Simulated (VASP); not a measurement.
# WC (P1) in VASP: a series of runs, part 2 of 2

VASP 6.6.1. The steps go on from the part before.

## (4) Single point, PBE

This run uses another cell than the first one, of 11.86 Å³/atom.

INCAR

```
SYSTEM = WC
PREC = Accurate
ENCUT = 520
EDIFF = 1E-6
ISMEAR = -1
SIGMA = 0.36
LREAL = Auto
LASPH = .True.
NELM = 80
ALGO = Normal
ISIF = 2
LWAVE = .False.
LCHARG = .False.
GGA = PE
NBANDS = 86
```

KPOINTS

```
Automatic mesh
0
Gamma
  2 2 2
  0 0 0
```

POSCAR

```
WC
1.0
   -3.0400810000     -5.2655740000      0.0000000000
    4.5601210000     -2.6327870000      0.0000000000
    0.0000000000      0.0000000000      5.9269890000
W C
8 8
Direct
    0.7647770358      0.4461469631     -0.0005061592
    0.7490878187      0.5227246481      0.5086899942
    0.4853573082     -0.0116168999     -0.0034924985
    0.4871891977      0.0233096059      0.5113220220
    0.2792034233      0.5244380626     -0.0084191147
    0.2539465296      0.5153192250      0.5087743541
    0.0109596453     -0.0276926403      0.0152016479
   -0.0052120728     -0.0111499505      0.4931846508
    0.5154193026      0.6538020436      0.2011982813
    0.5091685592      0.6972213374      0.7745079331
    0.2400477913      0.1402736308      0.2600308521
    0.2262178599      0.1885960082      0.7523381602
    0.0073654632      0.6843001764      0.2703058838
   -0.0018611694      0.6905610387      0.7390767892
    0.7111802101      0.1746544542      0.2494015089
    0.8059734118      0.1698912059      0.7798226047
```

Run with:

```sh
cat potpaw_PBE.64/W_sv/POTCAR potpaw_PBE.64/C/POTCAR > POTCAR
mpirun -np 1 vasp_std > vasp.out
```

Run time: 3.9 min. Hardware: 1 thread of Intel Xeon Platinum 8259CL at 2.50GHz (Skylake/Cascade Lake), shared host; peak memory 0.33 GiB.

It converged, with:

* Free energy: -172.9753 eV
* Pressure: -20.7 GPa
* Largest force: 5.536 eV/Å
* Band gap on the k mesh: zero (filled and empty bands touch)

Forces in eV/Å, atoms in the order of the input:
```
W    4.776 -2.521  1.216
W   -0.950  0.547 -0.667
W    1.693 -2.615  1.645
W   -0.925  0.153 -0.888
W   -0.874  4.500  0.526
W   -0.342  0.449 -0.732
W    1.841 -0.807 -1.380
W    2.255 -1.447  2.145
C    0.158 -0.259  3.384
C   -1.697  0.796 -3.154
C    0.438 -1.046  0.136
C   -1.532 -1.446 -0.558
C   -1.998  1.405 -0.591
C   -1.675  0.060  0.338
C   -1.640 -0.726  1.080
C    0.470  2.956 -2.500
```

Stress tensor (GPa, compression positive):
```
-19.26  -3.72   2.30
 -3.72 -20.00  -1.50
  2.30  -1.50 -22.79
```

Levels at points of the mesh, in eV from the Fermi level:
| k point | band 69 | band 70 | band 71 | band 72 | band 73 | band 74 | band 75 | band 76 |
| --- | --- | --- | --- | --- | --- | --- | --- | --- |
| (0.00, 0.00, 0.00) | -0.77 | -0.61 | -0.46 | -0.24 | 0.10 | 0.43 | 0.65 | 1.11 |
| (0.50, 0.00, 0.00) | -1.05 | -0.83 | -0.05 | 0.10 | 0.27 | 0.47 | 0.62 | 0.86 |
| (0.00, 0.50, 0.00) | -1.09 | -0.69 | -0.28 | 0.00 | 0.68 | 1.05 | 1.17 | 1.45 |
| (0.50, 0.50, 0.00) | -1.65 | -1.47 | -0.88 | -0.75 | 0.97 | 1.16 | 1.31 | 1.44 |
| (0.00, 0.00, 0.50) | -1.21 | -0.80 | -0.22 | -0.08 | 0.18 | 0.40 | 0.63 | 0.76 |
| (0.50, 0.00, 0.50) | -1.03 | -0.99 | -0.85 | -0.48 | 0.11 | 0.15 | 0.54 | 0.68 |
| (0.00, 0.50, 0.50) | -1.39 | -1.05 | -0.96 | -0.73 | 0.43 | 0.51 | 0.67 | 0.94 |
| (0.50, 0.50, 0.50) | -1.52 | -1.16 | -1.00 | -0.90 | 0.52 | 0.68 | 1.01 | 1.13 |

Caveat: the k points lie up to 0.60 Å⁻¹ apart; so wide a smearing shifts energies and pressures; spin-orbit coupling is left out, which moves the levels of the heavy elements; forces of over 1 eV/Å act on the atoms, so gaps and moduli don't describe the material at rest.

## (5) Single point, PBE

This run uses another cell than the first one, of 11.86 Å³/atom.

INCAR

```
SYSTEM = WC
PREC = Accurate ; ENCUT = 520
EDIFF = 1E-6 ; ISMEAR = -1
SIGMA = 0.36 ; LREAL = Auto
LASPH = .TRUE. ; NELM = 100
ALGO = Normal ; ISIF = 2
LWAVE = .FALSE. ; LCHARG = .TRUE.
GGA = PE ; LELF = .TRUE.
LVHAR = .TRUE. ; NBANDS = 86
```

KPOINTS

```
regular mesh
0
G
  2 2 2
  0 0 0
```

POSCAR

```
WC
1.0
   -3.0400810000     -5.2655740000      0.0000000000
    4.5601210000     -2.6327870000      0.0000000000
    0.0000000000      0.0000000000      5.9269890000
W C
8 8
Direct
    0.7869154621      0.4915849261      0.0299308806
    0.7557033076      0.5608840790      0.5154387835
    0.5069977555     -0.0158517189      0.0069849969
    0.4905622510      0.0331238971      0.5008951425
    0.2705430880      0.4605520120      0.0072212046
    0.2609414106      0.4894789030      0.4945512806
    0.0107347358     -0.0524252610      0.0196052329
   -0.0317015909     -0.0111565908      0.5187963062
    0.5119080946      0.6501893419      0.2159612579
    0.4875617570      0.6710407978      0.7302358752
    0.1706413127      0.1088487373      0.2863173865
    0.3111791524      0.1677170033      0.7647559326
    0.0120860404      0.6520315013      0.2659191708
    0.0267239848      0.6655619617      0.7730569434
    0.7491518614      0.1162211134      0.2370006086
    0.7269433767      0.1968734487      0.7403928032
```

Run with:

```sh
cat potpaw_PBE.64/W_sv/POTCAR potpaw_PBE.64/C/POTCAR > POTCAR
mpirun -np 1 vasp_std > vasp.out
```

Run time: 5.4 min. Hardware: 1 thread of Intel Xeon Platinum 8259CL at 2.50GHz (Skylake/Cascade Lake), shared host; peak memory 0.33 GiB.

Results (log left out):

```
Free energy            : -171.4657 eV
Pressure               : -17.5 GPa
Largest force          : 6.446 eV/Å
Band gap on the k mesh : 0.02 eV (least direct gap 0.04 eV)
```

Forces in eV/Å, atoms in the order of the input:
```
W   -0.156  3.020 -2.324
W   -3.517  3.377  0.296
W   -0.755 -0.384 -1.024
W   -3.216  0.865 -0.006
W    2.199 -0.386 -0.477
W    0.884 -0.102  1.538
W    3.260 -0.644 -0.639
W    0.553 -1.057  1.623
C   -0.455  0.533  1.991
C    0.341 -0.936  0.536
C   -0.295 -6.341 -1.126
C    2.609  2.376  0.251
C   -0.773  0.231 -0.168
C   -0.564  1.059 -0.926
C    1.198 -0.370  0.207
C   -1.310 -1.242  0.247
```

Stress tensor (GPa, compression positive):
```
-15.61  -1.03   2.88
 -1.03 -15.48  -1.92
  2.88  -1.92 -21.45
```

Levels at points of the mesh, in eV from the valence-band top:
| k point | band 68 | band 69 | band 70 | band 71 | band 72 | band 73 | band 74 | band 75 | band 76 | band 77 |
| --- | --- | --- | --- | --- | --- | --- | --- | --- | --- | --- |
| (0.00, 0.00, 0.00) | -0.82 | -0.59 | -0.45 | -0.35 | -0.13 | 0.28 | 0.72 | 0.81 | 1.13 | 1.50 |
| (0.50, 0.00, 0.00) | -1.19 | -0.99 | -0.56 | -0.07 | -0.03 | 0.27 | 0.62 | 0.78 | 1.08 | 1.23 |
| (0.00, 0.50, 0.00) | -1.20 | -0.99 | -0.68 | -0.24 | 0.00 | 0.76 | 0.99 | 1.07 | 1.49 | 1.77 |
| (0.50, 0.50, 0.00) | -1.22 | -1.14 | -1.02 | -0.97 | -0.85 | 0.87 | 0.91 | 1.18 | 1.52 | 1.75 |
| (0.00, 0.00, 0.50) | -1.10 | -0.99 | -0.42 | -0.25 | 0.00 | 0.04 | 0.49 | 0.89 | 1.38 | 1.48 |
| (0.50, 0.00, 0.50) | -1.10 | -0.98 | -0.73 | -0.51 | -0.37 | 0.02 | 0.26 | 0.55 | 0.76 | 1.69 |
| (0.00, 0.50, 0.50) | -1.36 | -1.15 | -0.89 | -0.59 | -0.48 | 0.50 | 0.62 | 0.66 | 0.73 | 1.80 |
| (0.50, 0.50, 0.50) | -1.45 | -1.20 | -1.13 | -0.86 | -0.62 | 0.73 | 0.98 | 1.07 | 1.33 | 1.42 |

Caveat: the k points lie up to 0.60 Å⁻¹ apart; the smearing spreads over this small gap; so wide a smearing shifts energies and pressures; spin-orbit coupling is left out, which moves the levels of the heavy elements; forces of over 1 eV/Å act on the atoms, so gaps and moduli don't describe the material at rest.

## (6) Single point, PBE

This run uses another cell than the first one, of 11.86 Å³/atom.

INCAR

```
ALGO     = Normal         # electronic algorithm
EDIFF    = 1E-6           # SCF threshold, eV
ENCUT    = 520            # plane-wave cutoff, eV
GGA      = PE             # functional
ISIF     = 2              # what is computed and relaxed
ISMEAR   = -1             # smearing method
LASPH    = T              # aspherical terms in the spheres
LCHARG   = F              # write CHGCAR
LREAL    = Auto         
LWAVE    = F              # write WAVECAR
NBANDS   = 86             # bands
NELM     = 80             # most SCF steps
PREC     = Accurate       # precision mode
SIGMA    = 0.36           # smearing width, eV
```

KPOINTS

```
k-points
0
Gamma
  2 2 2
```

POSCAR

```
WC
1.0
   -3.0400810000     -5.2655740000      0.0000000000
    4.5601210000     -2.6327870000      0.0000000000
    0.0000000000      0.0000000000      5.9269890000
W C
8 8
Direct
    0.7783807927      0.4882196456      0.0438165146
    0.7780126297      0.5413719095      0.5642325302
    0.5318830199      0.0213958057      0.0207525271
    0.5006489745      0.0175463403      0.5134985066
    0.2609070700      0.3999846991      0.0153028798
    0.2515599334      0.5067985200      0.4947537443
   -0.0306834465     -0.0746866503      0.0425342446
   -0.0049829033      0.0061295677      0.5467362939
    0.5411222771      0.5461819003      0.2954451240
    0.4543887111      0.6944286100      0.7215805530
    0.3031948165      0.1142155660      0.2916151861
    0.2192518384      0.1736233201      0.7145111962
   -0.0326387184      0.5778521343      0.2904341479
    0.0179850340      0.6855467125      0.7903338440
    0.7626884711      0.0349847581      0.3285141916
    0.7702200536      0.1937298047      0.8146463575
```

Potentials or basis: VASP PAW PBE potentials, release 64 (W_sv, C).

Run with:

```sh
cat potpaw_PBE.64/W_sv/POTCAR potpaw_PBE.64/C/POTCAR > POTCAR
mpirun -np 1 vasp_std > vasp.out
```

Run time: 4.2 min. Hardware: 1 thread of Intel Xeon Platinum 8259CL at 2.50GHz (Skylake/Cascade Lake), shared host; peak memory 0.33 GiB.

It converged, with:

| Quantity | Value |
| --- | --- |
| Free energy | -166.1139 eV |
| Pressure | 1.8 GPa |
| Largest force | 6.705 eV/Å |
| Band gap on the k mesh | zero (bands 72 and 73 overlap by 0.08 eV) |

Forces on the atoms (eV/Å):
```
W    0.732  3.540 -0.963
W   -1.343  4.550 -0.057
W   -2.437  2.117  0.019
W   -2.268  0.789  5.476
W    2.633 -1.498  0.077
W   -1.637 -0.108  1.614
W    2.533 -4.757  1.192
W   -2.358  0.098  0.563
C    1.876  1.198 -1.181
C   -0.884 -1.909  2.065
C    4.195  3.164 -4.165
C    0.681 -4.265  3.506
C   -1.184 -4.911 -0.225
C   -1.139  1.263 -0.932
C    1.691  0.009 -5.064
C   -1.091  0.722 -1.926
```

Stress tensor (GPa, compression positive):
```
-3.31  3.13  0.67
 3.13  6.73 -7.22
 0.67 -7.22  2.08
```

Levels at points of the mesh, in eV from the Fermi level:
```csv
k point,band 69,band 70,band 71,band 72,band 73,band 74,band 75,band 76
"(0.00, 0.00, 0.00)",-0.66,-0.49,-0.21,-0.06,0.17,0.50,0.78,0.86
"(0.50, 0.00, 0.00)",-0.81,-0.77,-0.37,-0.30,0.18,0.32,0.62,0.97
"(0.00, 0.50, 0.00)",-0.96,-0.65,-0.28,0.03,0.05,0.65,0.92,1.18
"(0.50, 0.50, 0.00)",-1.22,-0.54,-0.38,0.01,0.35,0.68,0.84,1.01
"(0.00, 0.00, 0.50)",-0.90,-0.72,-0.58,-0.22,0.32,0.46,0.55,0.89
"(0.50, 0.00, 0.50)",-0.94,-0.68,-0.46,-0.30,-0.04,0.11,0.55,1.08
"(0.00, 0.50, 0.50)",-1.21,-0.66,-0.61,-0.22,-0.05,0.26,0.51,0.53
"(0.50, 0.50, 0.50)",-1.11,-0.82,-0.50,-0.35,0.50,0.69,0.87,0.96
```

Caveat: the k points lie up to 0.60 Å⁻¹ apart; so wide a smearing shifts energies and pressures; spin-orbit coupling is left out, which moves the levels of the heavy elements; forces of over 1 eV/Å act on the atoms, so gaps and moduli don't describe the material at rest.

## (7) Overview

```tsv
cell	gap on the mesh (eV)	pressure (GPa)	largest force (eV/Å)
a = 5.696, b = 5.464, c = 5.703 Å, 16 atoms, atomic positions A	none	3.9	6.72
a = 5.883, b = 5.170, c = 5.961 Å, 16 atoms, atomic positions B	none	-0.4	8.00
a = 6.080, b = 5.266, c = 5.927 Å, 16 atoms, atomic positions C	none	-20.7	5.54
a = 6.080, b = 5.266, c = 5.927 Å, 16 atoms, atomic positions D	0.02	-17.5	6.45
a = 6.080, b = 5.266, c = 5.927 Å, 16 atoms, atomic positions E	none	1.8	6.70
```

Alike in all rows: task single point; level PBE; potentials or basis VASP PAW PBE potentials, release 64 (W_sv, C); no spin polarisation; k mesh 2 × 2 × 2; cutoff (eV) 520; smearing fermi-dirac 0.36 eV.

Caveats: all runs use coarse meshes; so wide a smearing shifts energies and pressures; spin-orbit coupling is left out, which moves the levels of the heavy elements; forces of over 1 eV/Å act on the atoms, so gaps and moduli don't describe the material at rest; the atoms stand as in a frame of molecular dynamics (at least some runs); the smearing spreads over this small gap (at least some runs).

Absolute energies hang on the potentials; compare differences alone.
